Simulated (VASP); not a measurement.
# Ta3HC4 in VASP: relaxation of the atoms with PBEsol

Aim: the relaxation of the atoms of Ta3HC4 with PBEsol.

Everything below comes from runs of VASP 6.6.1. Logs are shortened: lines on timing, memory, paths and dates and some standing lists are left out, and cuts for length are marked.

### 1 The cell of the first run

The cell holds a slab with vacuum, 8 atoms: a = 3.139 Å, b = 3.139 Å, c = 26.690 Å, α = 90.00°, β = 90.00°, γ = 120.00°.

### 2 Relaxation of the atoms, PBEsol

INCAR reads:

```
PREC = Accurate
ENCUT = 520
EDIFF = 1E-7
ISMEAR = 0
SIGMA = 0.1
LREAL = F
LASPH = T
NELM = 120
ALGO = Normal
ISIF = 2
LWAVE = F
LCHARG = F
LDIPOL = T
IDIPOL = 3
DIPOL = 0.5 0.5 0.483
GGA = PS
IBRION = 2
NSW = 45
EDIFFG = -0.02
GGA_COMPAT = F
NELMIN = 4
NELMDL = -8
KPAR = 4
```

KPOINTS reads:

```
Automatic mesh
0
Gamma
  9 9 1
```

POSCAR reads:

```
Ta3HC4
1.0
    3.1393032007      0.0000000000      0.0000000000
   -1.5696516004      2.7187163220      0.0000000000
    0.0000000000      0.0000000000     26.6896909897
C Ta H
4 3 1
Selective dynamics
Direct
    0.3333333333      0.6666666667      0.3184750248  F F F
    0.0000000000      0.0000000000      0.4145132416  F F F
    0.6666666667      0.3333333333      0.5091007454  F F F
    0.3333333333      0.6666666667      0.5999630287  F F F
    0.6666666667      0.3333333333      0.3664941332  F F F
    0.3333333333      0.6666666667      0.4634286877  F F F
    0.0000000000      0.0000000000      0.5625887733  F F F
    0.3333333333      1.0000000000      0.6269397366  F F T
```

Potentials or basis: VASP PAW PBE potentials, release 64 (C, Ta_pv, H).

On the command line:

```console
> cat potpaw_PBE.64/C/POTCAR potpaw_PBE.64/Ta_pv/POTCAR potpaw_PBE.64/H/POTCAR > POTCAR
> mpirun -np 4 vasp_std > vasp.out
```

OUTCAR:

```text
PREC = Accurate
   ENCUT = 520
   EDIFF = 1E-7
   ISMEAR = 0
   LREAL = F
   LASPH = T
   NELM = 120
   ISIF = 2
   GGA = PS
   IBRION = 2
   NSW = 45
   EDIFFG = -0.02
   NELMIN = 4
   NELMDL = -8

 ion  position               nearest neighbor table
   1  0.333  0.667  0.318-   5 2.22   5 2.22   5 2.22
   2  0.000  0.000  0.415-   5 2.22   5 2.22   5 2.22   6 2.23   6 2.23   6 2.23
   3  0.667  0.333  0.509-   6 2.18   6 2.18   6 2.18   7 2.31   7 2.31   7 2.31
   4  0.333  0.667  0.600-   8 1.27   7 2.07   7 2.07   7 2.07
   5  0.667  0.333  0.366-   1 2.22   1 2.22   2 2.22   2 2.22   2 2.22   1 2.22   6 3.16   6 3.16
                             6 3.16
   6  0.333  0.667  0.463-   3 2.18   3 2.18   3 2.18   2 2.23   2 2.23   2 2.23   5 3.16   5 3.16
                             5 3.16   7 3.21   7 3.21   7 3.21
   7  0.000  0.000  0.563-   8 2.01   4 2.07   4 2.07   4 2.07   3 2.31   3 2.31   3 2.31   6 3.21
                             6 3.21   6 3.21
   8  0.333  0.000  0.627-   4 1.27   7 2.01

  LATTYP: Found a hexagonal cell.
 ALAT       =     3.1393032007
 C/A-ratio  =     8.5017882260

  Lattice vectors:

 A1 = (   3.1393032007,   0.0000000000,   0.0000000000)
 A2 = (  -1.5696516004,   2.7187163220,   0.0000000000)
 A3 = (   0.0000000000,   0.0000000000,  26.6896909897)

Analysis of symmetry for initial positions (statically):
=====================================================================
 Subroutine PRICEL returns:
 Original cell was already a primitive cell.

 Routine SETGRP: Setting up the symmetry group for a
 hexagonal supercell.

 Subroutine GETGRP returns: Found  1 space group operations
 (whereof  1 operations were pure point group operations)
 out of a pool of 24 trial point group operations.

The static configuration has the point symmetry C_1 .

Analysis of symmetry for dynamics (positions and initial velocities):
=====================================================================
 Subroutine PRICEL returns:
 Original cell was already a primitive cell.

 Routine SETGRP: Setting up the symmetry group for a
 hexagonal supercell.

 Subroutine GETGRP returns: Found  1 space group operations
 (whereof  1 operations were pure point group operations)
 out of a pool of 24 trial point group operations.

The dynamic configuration has the point symmetry C_1 .

Analysis of constrained symmetry for selective dynamics:
=====================================================================
 Subroutine PRICEL returns:
 Original cell was already a primitive cell.

 Routine SETGRP: Setting up the symmetry group for a
 hexagonal supercell.

 Subroutine GETGRP returns: Found  1 space group operations
 (whereof  1 operations were pure point group operations)
 out of a pool of 24 trial point group operations.

The constrained configuration has the point symmetry C_1 .

 Subroutine INISYM returns: Found  1 space group operations
 (whereof  1 operations are pure point group operations),
 and found     1 'primitive' translations

----------------------------------------------------------------------------------------

                                     Primitive cell

  volume of cell :     227.7932

  direct lattice vectors                    reciprocal lattice vectors
     3.139303201  0.000000000  0.000000000     0.318542025  0.183910324  0.000000000
    -1.569651600  2.718716322  0.000000000     0.000000000  0.367820648  0.000000000
     0.000000000  0.000000000 26.689690990     0.000000000  0.000000000  0.037467650

  length of vectors
     3.139303201  3.139303201 26.689690990     0.367820648  0.367820648  0.037467650

  position of ions in fractional coordinates (direct lattice)
     0.333333333  0.666666667  0.318475025
     0.000000000  0.000000000  0.414513242
     0.666666667  0.333333333  0.509100745
     0.333333333  0.666666667  0.599963029
     0.666666667  0.333333333  0.366494133
     0.333333333  0.666666667  0.463428688
     0.000000000  0.000000000  0.562588773
     0.333333333  0.000000000  0.626939737

  ion indices of the primitive-cell ions
   primitive index   ion index
                 1           1
                 2           2
                 3           3
                 4           4
                 5           5
                 6           6
                 7           7
                 8           8

----------------------------------------------------------------------------------------

 KPOINTS: Automatic mesh

Automatic generation of k-mesh.
 Grid dimensions read from file:
 generate k-points for:    9    9    1

 Generating k-lattice:

  Cartesian coordinates                     Fractional coordinates (reciprocal lattice)
     0.035393558  0.020434480  0.000000000     0.111111111  0.000000000  0.000000000
     0.000000000  0.040868961  0.000000000     0.000000000  0.111111111  0.000000000
     0.000000000  0.000000000  0.037467650     0.000000000  0.000000000  1.000000000

  Length of vectors
     0.040868961  0.040868961  0.037467650

  Shift w.r.t. Gamma in fractional coordinates (k-lattice)
     0.000000000  0.000000000  0.000000000

 Subroutine IBZKPT returns following result:
 ===========================================

 Found     41 irreducible k-points:

 Following reciprocal coordinates:
            Coordinates               Weight
  0.000000  0.000000  0.000000      1.000000
  0.111111  0.000000  0.000000      2.000000
  0.000000  0.111111  0.000000      2.000000
 -0.111111  0.111111  0.000000      2.000000
  0.222222  0.000000  0.000000      2.000000
  0.000000  0.222222  0.000000      2.000000
[... 16 lines left out ...]
  0.333333  0.111111  0.000000      2.000000
 -0.111111  0.444444  0.000000      2.000000
 [... further k-points ...]
   k-points           NKPTS =     41   k-points in BZ     NKDIM =     41   number of bands    NBANDS=     30
   number of dos      NEDOS =    301   number of ions     NIONS =      8
   total plane-waves  NPLWV = 115200
   dimension x,y,z NGX =    24 NGY =   24 NGZ =  200
   dimension x,y,z NGXF=    48 NGYF=   48 NGZF=  400
   ions per type =               4   3   1
   NGX,Y,Z   is equivalent  to a cutoff of  12.71, 12.71, 12.46 a.u.
   NGXF,Y,Z  is equivalent  to a cutoff of  25.42, 25.42, 24.92 a.u.
 SYSTEM =  unknown system
   PREC   = accura    normal or accurate (medium, high low for compatibility)
   ISTART =      0    job   : 0-new  1-cont  2-samecut
   ICHARG =      2    charge: 1-file 2-atom 10-const
   ISPIN  =      1    spin polarized calculation?
   LNONCOLLINEAR =      F non collinear calculations
   LSORBIT =      F    spin-orbit coupling
   LASPH  =      T    aspherical Exc in radial PAW
   ENCUT  =  520.0 eV  38.22 Ry    6.18 a.u.   5.84  5.84 49.63*2*pi/ulx,y,z
   NELM   =    120;   NELMIN=  4; NELMDL= -8     # of ELM steps
   EDIFF  = 0.1E-06   stopping-criterion for ELM
   LREAL  =      F    real-space projection
   EDIFFG = -.2E-01   stopping-criterion for IOM
   NSW    =     45    number of steps for IOM
   IBRION =      2    ionic relax: 0-MD 1-quasi-New 2-CG
   NFREE  =      1    steps in history (QN), initial steepest desc. (CG)
   ISIF   =      2    stress and relaxation
   ISYM   =      2    0-nonsym 1-usesym 2-fastsym
   POTIM  = 0.5000    time-step for ionic-motion
   TEBEG  =    0.0;   TEEND  =   0.0 temperature during run
   PSTRESS=    0.0 pullay stress
   NELECT =      50.0000    total number of electrons
   NUPDOWN=      -1.0000    fix difference up-down
   EMIN   =  10.00;   EMAX   =-10.00  energy-range for DOS
   EFERMI =   0.00;   METHOD = LEGACY
   ISMEAR =     0;   SIGMA  =   0.10  broadening in eV -4-tet -1-fermi 0-gaus
   EFERMI_NEDOS =   21; number of points for ismear=-14 and -15
   IALGO  =     38    algorithm
   IMIX   =      4    mixing-type and parameters
     AMIX     =   0.40;   BMIX     =  1.00
     AMIX_MAG =   1.60;   BMIX_MAG =  1.00
  volume/ion in A,a.u.               =      28.47       192.15
  Fermi-wavevector in a.u.,A,eV,Ry     =   0.987532  1.866165 13.268671  0.975220
  Thomas-Fermi vector in A             =   2.118993
   LORBIT       =      0    0 simple, 1 ext, 2 COOP (PROOUT), +10 PAW based schemes
   GGA     = PS    functional components
   LHFCALC =     F    Hartree Fock is set to
   AEXX    =    0.0000 exact exchange contribution
   IVDW    =     0    specifies the selected vdW correction
   LEPSILON=     F    determine dielectric tensor
   LRPA    =     F    only Hartree local field effects (RPA)
 conjugate gradient relaxation of ions
 non-spin polarized calculation
 Gauss-broadening in eV      SIGMA  =   0.10
  energy-cutoff  :      520.00
  volume of cell :      227.79
 maximum number of plane-waves:      6174
   NGX = 11   NGY = 11   NGZ = 99

 dipolmoment           0.000000      0.000000      0.454620 electrons x Angstroem

--------------------------------------- Ionic step        1  -------------------------------------------

 number of electron      49.9999997 magnetization

 Free energy of the ion-electron system (eV)
  ---------------------------------------------------
  ext. energy  EPLUGINS =         0.00000000
  ---------------------------------------------------
  free energy    TOTEN  =       -77.84282790 eV

  energy without entropy =      -77.82460394  energy(sigma->0) =      -77.83371592

------------------------ aborting loop because EDIFF is reached ----------------------------------------

  FORCE on cell =-STRESS in cart. coord.  units (eV):
  Direction    XX          YY          ZZ          XY          YZ          ZX
  --------------------------------------------------------------------------------------
  -------------------------------------------------------------------------------------
  Total        2.3106702     -1.4411908     -2.3444401      0.9289353     -1.8225725      0.7731193
  in kB       16.2520383    -10.1365775    -16.4895585      6.5336421    -12.8190157      5.4377144
  external PRESSURE =      -3.4580326 kB  Pullay stress =       0.0000000 kB
[... 71 lines left out ...]
--------------------------------------- Ionic step        3  -------------------------------------------

 number of electron      49.9999997 magnetization

 dipolmoment           0.000000      0.000000     -0.109825 electrons x Angstroem

 Free energy of the ion-electron system (eV)
  ---------------------------------------------------
  ext. energy  EPLUGINS =         0.00000000
  ---------------------------------------------------
  free energy    TOTEN  =       -77.86249415 eV

  energy without entropy =      -77.84442206  energy(sigma->0) =      -77.85345811

 E-fermi :  -1.1702     XC(G=0):  -5.0410

 val. band max:       -1.1805340838   @ k =  -0.4444   0.4444   0.0000
 cond. band min:      -1.1659566416   @ k =   0.4444   0.1111   0.0000
 fundamental gap:      0.0145774423
 Fermi energy:        -1.1701988814

 k-point     1 :       0.0000    0.0000    0.0000
  band No.  band energies     occupation
      1     -36.5485      2.00000
      2     -36.2351      2.00000
      3     -36.0878      2.00000
      4     -36.0807      2.00000
      5     -35.9781      2.00000
      6     -35.9353      2.00000
[... 781 lines left out ...]
     29       1.4686      0.00000
     30       2.0404      0.00000

 [... further k-points ...]

------------------------ aborting loop because EDIFF is reached ----------------------------------------

 vacuum level on the upper side and lower side of the slab       (xc-potential included)        -1.197         1.055

  FORCE on cell =-STRESS in cart. coord.  units (eV):
  Direction    XX          YY          ZZ          XY          YZ          ZX
  --------------------------------------------------------------------------------------
  -------------------------------------------------------------------------------------
  Total        2.5282661     -1.3208553     -1.6479252      0.8605595     -1.5373261      0.7874777
  in kB       17.7824934     -9.2902011    -11.5906389      6.0527230    -10.8127432      5.5387040
  external PRESSURE =      -1.0327822 kB  Pullay stress =       0.0000000 kB
[... 23 lines left out ...]
  FREE ENERGIE OF THE ION-ELECTRON SYSTEM (eV)
  ---------------------------------------------------
  free  energy   TOTEN  =       -77.8624941550 eV

  energy  without entropy=      -77.8444220611  energy(sigma->0) =      -77.85345811

 reached required accuracy - stopping structural energy minimisation

 vacuum level on the upper side and lower side of the slab         3.194         5.469
```

Wall time 13 min (4 MPI ranks of Oxide Virtual Turin-like, shared host); peak memory 0.49 GiB.

What came out:

```
Free energy               : -77.8625 eV
Energy gained by relaxing : 2.5 meV/atom
Ionic steps               : 3
Band gap on the k mesh    : zero (bands 25 and 26 overlap by 0.29 eV)
```

The path:
```
step  energy change (eV)  largest force on free atoms (eV/Å)  pressure (GPa)
   1              0.0000                              0.6133           -0.35
   2             -0.0140                              0.3331           -0.24
   3             -0.0197                              0.0015           -0.10
```

Final structure:
```
C Ta H
1.0
     3.13930    0.00000    0.00000
    -1.56965    2.71872    0.00000
     0.00000    0.00000   26.68969
C Ta H
4 3 1
Direct
  0.33333 0.66667 0.31848
  0.00000 0.00000 0.41451
  0.66667 0.33333 0.50910
  0.33333 0.66667 0.59996
  0.66667 0.33333 0.36649
  0.33333 0.66667 0.46343
  0.00000 0.00000 0.56259
  0.33333 0.00000 0.62458
```

Caveat: the PAW data sets were made with another functional, which shifts forces and pressure a little; spin-orbit coupling is left out, which moves the levels of the heavy elements.
